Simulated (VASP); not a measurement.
Sr, 1 atom in the cell. Symmetry: Fm-3m, No. 225, cubic system. The conventional cell has a = 4.692 Å, b = 4.692 Å, c = 4.692 Å, α = 90.00°, β = 90.00°, γ = 90.00°. Sr (site symmetry m-3m) has 12 Sr at 3.32 Å within 4.4 Å. 

```yaml
Program: VASP 6.6.1
Task: relaxation of cell and atoms
Functional: PBEsol
Potentials_or_basis: VASP PAW PBE potentials, release 64 (Sr_sv)
Cutoff: 600 eV
k_mesh: 14 × 14 × 14
Occupations: fermi-dirac, width 0.05 eV
Spin: no spin polarisation
Target_pressure: 23 GPa
Dipole_correction: no
Further_INCAR_settings: ALGO = Normal; EDIFF = 1e-06; IBRION = 2; EDIFFG = -0.005; NSW = 32; ISIF = 3
```

Potentials or basis: VASP PAW PBE potentials, release 64 (Sr_sv).

Command:

```bash
$ cat potpaw_PBE.64/Sr_sv/POTCAR > POTCAR
$ mpirun -np 1 vasp_std > vasp.out
```

Hardware: 1 thread of Intel Xeon 8481C, with other jobs on the host.

Q: How long does it take, and how much memory?

A: It took 39 s on 1 thread of Intel Xeon 8481C, with other jobs on the host, peak memory 0.18 GiB. Counts: scf iterations 23, k points 104, ion steps 3.
